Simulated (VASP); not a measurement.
Write the native input for VASP 6.6.1 that does the following.

- Task: single point
- Functional: PBE
- Potentials or basis: VASP PAW PBE potentials, release 64 (C, Be)
- Cutoff: 600 eV
- k mesh: 10 × 10 × 10
- Occupations: fermi-dirac, width 0.02 eV
- Spin: no spin polarisation
- Dipole correction: no
- Further INCAR settings: ALGO = Normal; EDIFF = 1e-06; NBANDS = 11

The structure of Be2C lies in POSCAR:

```
Be2C
1.0
    0.0000000000      2.2019669628      2.1595749849
    2.2019669628      0.0000000000      2.1595749849
    2.2019669628      2.2019669628      0.0000000000
C Be
1 2
Direct
    0.0000000000      0.0000000000      0.0000000000
    0.2500000000      0.2500000000      0.2500000000
    0.7500000000      0.7500000000      0.7500000000
```

This cell differs from its parent crystal: epitaxial xy strain +1.9%.

These files were run (other wordings do the same):

INCAR

```
PREC = Accurate
ENCUT = 600
EDIFF = 1E-6
ISMEAR = -1
SIGMA = 0.02
LREAL = False
LASPH = True
NELM = 120
ALGO = Normal
ISIF = 2
LWAVE = False
LCHARG = False
GGA = PE
NBANDS = 11
GGA_COMPAT = False
```

KPOINTS

```
regular mesh
0
Gamma
  10 10 10
```

Potentials or basis: VASP PAW PBE potentials, release 64 (C, Be).

The run is started by

```sh
$ cat potpaw_PBE.64/C/POTCAR potpaw_PBE.64/Be/POTCAR > POTCAR
$ mpirun -np 1 vasp_std > vasp.out
```

It gave:

```
Pressure               : -5.9 GPa
Band gap on the k mesh : 0.87 eV (least direct gap 3.78 eV)
```

Caveat: the cell differs from its parent crystal (epitaxial xy strain +1.9%); the cell stands under tension.

It took 12 s on 1 thread of Intel(R) Xeon(R) 6975P-C (Granite Rapids), with other jobs on the host, peak memory 0.16 GiB.
